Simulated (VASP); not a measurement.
# Au (P6_3/mmc) in VASP: a series of runs

The runs below take Au through single point, relaxation of the atoms, with PBE.

Program: VASP 6.6.1. These are calculated values, not measurements. Logs are shortened: lines on timing, memory, paths and dates and some standing lists are left out, and cuts for length are marked.

## Step 1: The cell of the first run

The structure is hexagonal, space group P6_3/mmc (No. 194). The conventional cell has a = 2.900 Å, b = 2.900 Å, c = 5.026 Å, α = 90.00°, β = 90.00°, γ = 120.00°. Within 3.8 Å of Au (site symmetry -6m2) lie 12 Au at 2.90 to 3.02 Å.

This isn't the form of Au at room conditions, which is fcc.

## Step 2: Single point, PBE (z stretched by +3 %, then relaxed in part)

The input, INCAR:

```
ALGO = Normal
EDIFF = 1E-6
ENCUT = 500
GGA = PE
GGA_COMPAT = F
ISIF = 2
ISMEAR = -1
LASPH = T
LCHARG = F
LREAL = F
LWAVE = F
NBANDS = 18
NELM = 120
PREC = Accurate
SIGMA = 0.05
```

The input, KPOINTS:

```
k-points
0
Gamma
  18 18 10
```

The input, POSCAR:

```
Au
1.0
    2.9000000000      0.0000000000      0.0000000000
   -1.4500000000      2.5114736710      0.0000000000
    0.0000000000      0.0000000000      5.0264000000
Au
2
Direct
    0.3333333333      0.6666666667      0.7500000000
    0.6666666667      0.3333333333      0.2500000000
```

Potentials or basis: VASP PAW PBE potentials, release 64 (Au).

The run is started by

```console
$ cat potpaw_PBE.64/Au/POTCAR > POTCAR
$ mpirun -np 1 vasp_std > vasp.out
```

OUTCAR:

```text
EDIFF = 1E-6
   ENCUT = 500
   GGA = PE
   ISIF = 2
   ISMEAR = -1
   LASPH = T
   LREAL = F
   NELM = 120
   PREC = Accurate

 ion  position               nearest neighbor table
   1  0.333  0.667  0.750-   2 3.02   2 3.02   2 3.02   2 3.02   2 3.02   2 3.02
   2  0.667  0.333  0.250-   1 3.02   1 3.02   1 3.02   1 3.02   1 3.02   1 3.02

  LATTYP: Found a hexagonal cell.
 ALAT       =     2.9000000000
 C/A-ratio  =     1.7332413793

  Lattice vectors:

 A1 = (   2.9000000000,   0.0000000000,   0.0000000000)
 A2 = (  -1.4500000000,   2.5114736710,   0.0000000000)
 A3 = (   0.0000000000,   0.0000000000,   5.0264000000)

Analysis of symmetry for initial positions (statically):
=====================================================================
 Subroutine PRICEL returns:
 Original cell was already a primitive cell.

 Routine SETGRP: Setting up the symmetry group for a
 hexagonal supercell.

 Subroutine GETGRP returns: Found 24 space group operations
 (whereof 12 operations were pure point group operations)
 out of a pool of 24 trial point group operations.

The static configuration has the point symmetry D_3d.
 The point group associated with its full space group is D_6h.

Analysis of symmetry for dynamics (positions and initial velocities):
=====================================================================
 Subroutine PRICEL returns:
 Original cell was already a primitive cell.

 Routine SETGRP: Setting up the symmetry group for a
 hexagonal supercell.

 Subroutine GETGRP returns: Found 24 space group operations
 (whereof 12 operations were pure point group operations)
 out of a pool of 24 trial point group operations.

The dynamic configuration has the point symmetry D_3d.
 The point group associated with its full space group is D_6h.

 Subroutine INISYM returns: Found 24 space group operations
 (whereof 12 operations are pure point group operations),
 and found     1 'primitive' translations

----------------------------------------------------------------------------------------

                                     Primitive cell

  volume of cell :      36.6086

  direct lattice vectors                    reciprocal lattice vectors
     2.900000000  0.000000000  0.000000000     0.344827586  0.199086300  0.000000000
    -1.450000000  2.511473671  0.000000000     0.000000000  0.398172599  0.000000000
     0.000000000  0.000000000  5.026400000     0.000000000  0.000000000  0.198949546

  length of vectors
     2.900000000  2.900000000  5.026400000     0.398172599  0.398172599  0.198949546

  position of ions in fractional coordinates (direct lattice)
     0.333333333  0.666666667  0.750000000
     0.666666667  0.333333333  0.250000000

  ion indices of the primitive-cell ions
   primitive index   ion index
                 1           1
                 2           2

----------------------------------------------------------------------------------------

 KPOINTS: k-points

Automatic generation of k-mesh.
 Grid dimensions read from file:
 generate k-points for:   18   18   10

 Generating k-lattice:

  Cartesian coordinates                     Fractional coordinates (reciprocal lattice)
     0.019157088  0.011060350  0.000000000     0.055555556  0.000000000  0.000000000
     0.000000000  0.022120700  0.000000000     0.000000000  0.055555556  0.000000000
     0.000000000  0.000000000  0.019894955     0.000000000  0.000000000  0.100000000

  Length of vectors
     0.022120700  0.022120700  0.019894955

  Shift w.r.t. Gamma in fractional coordinates (k-lattice)
     0.000000000  0.000000000  0.000000000

 Subroutine IBZKPT returns following result:
 ===========================================

 Found    222 irreducible k-points:

 Following reciprocal coordinates:
            Coordinates               Weight
  0.000000  0.000000  0.000000      1.000000
  0.055556 -0.000000  0.000000      6.000000
  0.111111 -0.000000  0.000000      6.000000
  0.166667 -0.000000  0.000000      6.000000
  0.222222 -0.000000  0.000000      6.000000
  0.277778 -0.000000  0.000000      6.000000
[... 16 lines left out ...]
  0.333333  0.111111  0.000000     12.000000
  0.388889  0.111111  0.000000     12.000000
 [... further k-points ...]
   k-points           NKPTS =    222   k-points in BZ     NKDIM =    222   number of bands    NBANDS=     18
   number of dos      NEDOS =    301   number of ions     NIONS =      2
   total plane-waves  NPLWV =  23040
   dimension x,y,z NGX =    24 NGY =   24 NGZ =   40
   dimension x,y,z NGXF=    48 NGYF=   48 NGZF=   80
   ions per type =               2
   NGX,Y,Z   is equivalent  to a cutoff of  13.76, 13.76, 13.23 a.u.
   NGXF,Y,Z  is equivalent  to a cutoff of  27.52, 27.52, 26.46 a.u.
 SYSTEM =  unknown system
   PREC   = accura    normal or accurate (medium, high low for compatibility)
   ISTART =      0    job   : 0-new  1-cont  2-samecut
   ICHARG =      2    charge: 1-file 2-atom 10-const
   ISPIN  =      1    spin polarized calculation?
   LNONCOLLINEAR =      F non collinear calculations
   LSORBIT =      F    spin-orbit coupling
   LASPH  =      T    aspherical Exc in radial PAW
   ENCUT  =  500.0 eV  36.75 Ry    6.06 a.u.   5.29  5.29  9.16*2*pi/ulx,y,z
   NELM   =    120;   NELMIN=  2; NELMDL= -5     # of ELM steps
   EDIFF  = 0.1E-05   stopping-criterion for ELM
   LREAL  =      F    real-space projection
   EDIFFG = 0.1E-04   stopping-criterion for IOM
   NSW    =      0    number of steps for IOM
   IBRION =     -1    ionic relax: 0-MD 1-quasi-New 2-CG
   NFREE  =      0    steps in history (QN), initial steepest desc. (CG)
   ISIF   =      2    stress and relaxation
   ISYM   =      2    0-nonsym 1-usesym 2-fastsym
   POTIM  = 0.5000    time-step for ionic-motion
   TEBEG  =    0.0;   TEEND  =   0.0 temperature during run
   PSTRESS=    0.0 pullay stress
   NELECT =      22.0000    total number of electrons
   NUPDOWN=      -1.0000    fix difference up-down
   EMIN   =  10.00;   EMAX   =-10.00  energy-range for DOS
   EFERMI =   0.00;   METHOD = LEGACY
   ISMEAR =    -1;   SIGMA  =   0.05  broadening in eV -4-tet -1-fermi 0-gaus
   EFERMI_NEDOS =   21; number of points for ismear=-14 and -15
   IALGO  =     38    algorithm
   IMIX   =      4    mixing-type and parameters
     AMIX     =   0.40;   BMIX     =  1.00
     AMIX_MAG =   1.60;   BMIX_MAG =  1.00
  volume/ion in A,a.u.               =      18.30       123.52
  Fermi-wavevector in a.u.,A,eV,Ry     =   1.381511  2.610678 25.967726  1.908574
  Thomas-Fermi vector in A             =   2.506289
   LORBIT       =      0    0 simple, 1 ext, 2 COOP (PROOUT), +10 PAW based schemes
   GGA     = PE    functional components
   LHFCALC =     F    Hartree Fock is set to
   AEXX    =    0.0000 exact exchange contribution
   IVDW    =     0    specifies the selected vdW correction
   LEPSILON=     F    determine dielectric tensor
   LRPA    =     F    only Hartree local field effects (RPA)
 non-spin polarized calculation
  energy-cutoff  :      500.00
  volume of cell :       36.61
 maximum number of plane-waves:       943
 NGX is ok and might be reduce to    24

 number of electron      22.0000006 magnetization

 Free energy of the ion-electron system (eV)
  ---------------------------------------------------
  ext. energy  EPLUGINS =         0.00000000
  ---------------------------------------------------
  free energy    TOTEN  =        -6.41990753 eV

  energy without entropy =       -6.41382214  energy(sigma->0) =       -6.41686483

 E-fermi :   8.3452     XC(G=0): -12.2878

 val. band max:        8.3338907177   @ k =   0.3889   0.1111   0.1000
 cond. band min:       8.3497357783   @ k =   0.4444  -0.0000   0.5000
 fundamental gap:      0.0158450606
 Fermi energy:         8.3451711867

 k-point     1 :       0.0000    0.0000    0.0000
  band No.  band energies     occupation
      1      -0.8013      2.00000
      2       1.4456      2.00000
      3       3.6833      2.00000
      4       4.0760      2.00000
      5       4.0760      2.00000
      6       4.3157      2.00000
[... 10 lines left out ...]
     17      26.6090      0.00000
     18      26.6090      0.00000

 k-point     2 :       0.0556   -0.0000    0.0000
  band No.  band energies     occupation
      1      -0.7059      2.00000
      2       1.5268      2.00000
      3       3.6840      2.00000
      4       4.0696      2.00000
      5       4.1373      2.00000
      6       4.2814      2.00000
[... 10 lines left out ...]
     17      26.0572      0.00000
     18      26.1372      0.00000

 k-point     3 :       0.1111   -0.0000    0.0000
  band No.  band energies     occupation
      1      -0.4259      2.00000
      2       1.7557      2.00000
      3       3.6494      2.00000
      4       4.0771      2.00000
      5       4.2185      2.00000
      6       4.3179      2.00000
[... 10 lines left out ...]
     17      24.9484      0.00000
     18      26.1753      0.00000

 k-point     4 :       0.1667   -0.0000    0.0000
  band No.  band energies     occupation
      1       0.0179      2.00000
      2       2.0754      2.00000
      3       3.5714      2.00000
      4       3.9890      2.00000
      5       4.3090      2.00000
      6       4.3410      2.00000
[... 375 lines left out ...]
      4       3.7505      2.00000
      5       4.0975      2.00000
      6       4.1414      2.00000
[... 10 lines left out ...]
     17      21.8507      0.00000
     18      23.7024      0.00000

 k-point    23 :       0.3333    0.1111    0.0000
  band No.  band energies     occupation
      1       2.1777      2.00000
      2       2.3866      2.00000
      3       2.7926      2.00000
      4       4.0927      2.00000
      5       4.0936      2.00000
      6       4.3800      2.00000
[... 10 lines left out ...]
     17      20.7894      0.00000
     18      23.1729      0.00000

 k-point    24 :       0.3889    0.1111    0.0000
  band No.  band energies     occupation
      1       2.2474      2.00000
      2       2.3022      2.00000
      3       2.6555      2.00000
      4       4.1013      2.00000
      5       4.2774      2.00000
      6       4.3908      2.00000
[... 10 lines left out ...]
     17      19.8919      0.00000
     18      22.8617      0.00000

 [... further k-points ...]

------------------------ aborting loop because EDIFF is reached ----------------------------------------

  FORCE on cell =-STRESS in cart. coord.  units (eV):
  Direction    XX          YY          ZZ          XY          YZ          ZX
  --------------------------------------------------------------------------------------
  -------------------------------------------------------------------------------------
  Total       -0.3219522     -0.3219522     -0.6980765      0.0000000      0.0000000      0.0000000
  in kB      -14.0902391    -14.0902391    -30.5513166      0.0000000      0.0000000      0.0000000
  external PRESSURE =     -19.5772649 kB  Pullay stress =       0.0000000 kB

 VOLUME and BASIS-vectors are now :
 -----------------------------------------------------------------------------
  energy-cutoff  :      500.00
  volume of cell :       36.61
      direct lattice vectors                 reciprocal lattice vectors
     2.900000000  0.000000000  0.000000000     0.344827586  0.199086300  0.000000000
    -1.450000000  2.511473671  0.000000000     0.000000000  0.398172599  0.000000000
     0.000000000  0.000000000  5.026400000     0.000000000  0.000000000  0.198949546

 POSITION                                       TOTAL-FORCE (eV/Angst)
 -----------------------------------------------------------------------------------
     -0.00000      1.67432      3.76980        -0.000000      0.000000      0.000000
      1.45000      0.83716      1.25660         0.000000     -0.000000      0.000000
 -----------------------------------------------------------------------------------
    total drift:                               -0.000000      0.000000     -0.000000

  FREE ENERGIE OF THE ION-ELECTRON SYSTEM (eV)
  ---------------------------------------------------
  free  energy   TOTEN  =        -6.4199075339 eV

  energy  without entropy=       -6.4138221351  energy(sigma->0) =       -6.41686483
```

It took 61 s on 1 thread of Intel Xeon 8259CL, shared host; peak memory 0.24 GiB.

Results:

```yaml
Free_energy: -6.4199 eV
Pressure: -2.0 GPa
Band_gap_on_the_k_mesh: zero (bands 11 and 12 overlap by 6.53 eV)
```

Caveat: the cell differs from its parent crystal (z stretched by +3 %, then relaxed in part); spin-orbit coupling is left out, which moves the levels of the heavy elements.

## Step 3: Single point, PBE (18.48 Å³/atom)

This run uses another cell than the first one, of 18.48 Å³/atom.

The input, INCAR:

```
PREC     = Accurate       # precision mode
ENCUT    = 500            # plane-wave cutoff, eV
EDIFF    = 1E-6           # SCF threshold, eV
ISMEAR   = -1             # smearing method
SIGMA    = 0.05           # smearing width, eV
LREAL    = F              # projectors in reciprocal space
LASPH    = T              # aspherical terms in the spheres
NELM     = 120            # most SCF steps
ALGO     = Normal         # electronic algorithm
ISIF     = 2              # what is computed and relaxed
LWAVE    = F              # write WAVECAR
LCHARG   = T              # write CHGCAR
GGA      = PE             # functional
LELF     = T              # ELF
LVHAR    = T            
NBANDS   = 18             # bands
GGA_COMPAT= F
```

The input, KPOINTS:

```
Automatic mesh
0
Gamma
  18 18 10
```

The input, POSCAR:

```
Au
1.0
    2.9381622711      0.0000000000      0.0000000000
   -1.4690811356      2.5445231672      0.0000000000
    0.0000000000      0.0000000000      4.9442178906
Au
2
Direct
    0.3333333333      0.6666666667      0.7500000000
    0.6666666667      0.3333333333      0.2500000000
```

Potentials or basis: VASP PAW PBE potentials, release 64 (Au).

The run is started by

```console
$ cat potpaw_PBE.64/Au/POTCAR > POTCAR
$ mpirun -np 1 vasp_std > vasp.out
```

OUTCAR:

```text
PREC = Accurate
   ENCUT = 500
   EDIFF = 1E-6
   ISMEAR = -1
   LREAL = F
   LASPH = T
   NELM = 120
   ISIF = 2
   GGA = PE

 ion  position               nearest neighbor table
   1  0.333  0.667  0.750-   2 3.00   2 3.00   2 3.00   2 3.00   2 3.00   2 3.00
   2  0.667  0.333  0.250-   1 3.00   1 3.00   1 3.00   1 3.00   1 3.00   1 3.00

  LATTYP: Found a hexagonal cell.
 ALAT       =     2.9381622711
 C/A-ratio  =     1.6827586207

  Lattice vectors:

 A1 = (   2.9381622711,   0.0000000000,   0.0000000000)
 A2 = (  -1.4690811356,   2.5445231672,   0.0000000000)
 A3 = (   0.0000000000,   0.0000000000,   4.9442178906)

Analysis of symmetry for initial positions (statically):
=====================================================================
 Subroutine PRICEL returns:
 Original cell was already a primitive cell.

 Routine SETGRP: Setting up the symmetry group for a
 hexagonal supercell.

 Subroutine GETGRP returns: Found 24 space group operations
 (whereof 12 operations were pure point group operations)
 out of a pool of 24 trial point group operations.

The static configuration has the point symmetry D_3d.
[... 161 lines left out ...]
  energy without entropy =       -6.41071117  energy(sigma->0) =       -6.41398337

 E-fermi :   8.1472     XC(G=0): -12.2332

 val. band max:        8.1241211918   @ k =   0.2222   0.1111   0.3000
 cond. band min:       8.1581630856   @ k =   0.3889   0.0000   0.4000
 fundamental gap:      0.0340418938
 Fermi energy:         8.1471558536

 k-point     1 :       0.0000    0.0000    0.0000
  band No.  band energies     occupation
      1      -0.8496      2.00000
      2       1.4824      2.00000
      3       3.7368      2.00000
      4       3.9938      2.00000
      5       3.9938      2.00000
      6       4.2598      2.00000
[... 481 lines left out ...]
      5       4.1952      2.00000
      6       4.3201      2.00000
[... 10 lines left out ...]
     17      19.8171      0.00000
     18      22.6015      0.00000

 [... further k-points ...]

------------------------ aborting loop because EDIFF is reached ----------------------------------------

  FORCE on cell =-STRESS in cart. coord.  units (eV):
  Direction    XX          YY          ZZ          XY          YZ          ZX
  --------------------------------------------------------------------------------------
  -------------------------------------------------------------------------------------
  Total       -0.7939245     -0.7939245     -0.7746635      0.0000000      0.0000000      0.0000000
  in kB      -34.4120053    -34.4120053    -33.5771562      0.0000000      0.0000000      0.0000000
  external PRESSURE =     -34.1337222 kB  Pullay stress =       0.0000000 kB

 VOLUME and BASIS-vectors are now :
 -----------------------------------------------------------------------------
  energy-cutoff  :      500.00
  volume of cell :       36.96
      direct lattice vectors                 reciprocal lattice vectors
     2.938162271  0.000000000  0.000000000     0.340348799  0.196500471  0.000000000
    -1.469081136  2.544523167  0.000000000     0.000000000  0.393000941  0.000000000
     0.000000000  0.000000000  4.944217891     0.000000000  0.000000000  0.202256458

 POSITION                                       TOTAL-FORCE (eV/Angst)
 -----------------------------------------------------------------------------------
     -0.00000      1.69635      3.70816        -0.000000      0.000000      0.000000
      1.46908      0.84817      1.23605         0.000000     -0.000000      0.000000
 -----------------------------------------------------------------------------------
    total drift:                               -0.000000      0.000000     -0.000000

  FREE ENERGIE OF THE ION-ELECTRON SYSTEM (eV)
  ---------------------------------------------------
  free  energy   TOTEN  =        -6.4172555602 eV

  energy  without entropy=       -6.4107111734  energy(sigma->0) =       -6.41398337
```

OSZICAR:

```text
N       E                     dE             d eps       ncg     rms          rms(c)
DAV:   1     0.118625639415E+03    0.11863E+03   -0.11329E+04  7992   0.114E+03
DAV:   2    -0.490383522350E+01   -0.12353E+03   -0.11778E+03  8508   0.252E+02
DAV:   3    -0.692749902574E+01   -0.20237E+01   -0.20118E+01  9388   0.323E+01
DAV:   4    -0.693629475207E+01   -0.87957E-02   -0.87947E-02  8940   0.226E+00
DAV:   5    -0.693637823362E+01   -0.83482E-04   -0.83480E-04  8794   0.234E-01    0.103E+01
DAV:   6    -0.644603726818E+01    0.49034E+00   -0.99108E-01  8274   0.901E+00    0.691E+00
DAV:   7    -0.642031927205E+01    0.25718E-01   -0.70342E-02  8810   0.237E+00    0.333E+00
DAV:   8    -0.641725455182E+01    0.30647E-02   -0.41226E-03  8384   0.484E-01    0.281E-01
DAV:   9    -0.641724009392E+01    0.14458E-04   -0.18740E-05  9012   0.339E-02    0.224E-02
DAV:  10    -0.641725619804E+01   -0.16104E-04   -0.83595E-06  8844   0.275E-02    0.100E-02
DAV:  11    -0.641725556023E+01    0.63781E-06   -0.88017E-08  4676   0.212E-03
   1 F= -.64172556E+01 E0= -.64139834E+01  d E =-.654439E-02
```

Run time: 42 s. Hardware: 1 thread of Intel Xeon 8259CL, shared host; peak memory 0.24 GiB.

What came out:

| Property | Result |
| --- | --- |
| Free energy | -6.4173 eV |
| Pressure | -3.4 GPa |
| Band gap on the k mesh | zero (bands 11 and 12 overlap by 6.41 eV) |

Caveat: the cell stands under tension; spin-orbit coupling is left out, which moves the levels of the heavy elements.

[end of part 1 of 2]

The gap in the log of VASP goes by the Fermi energy; the results here count the filled bands.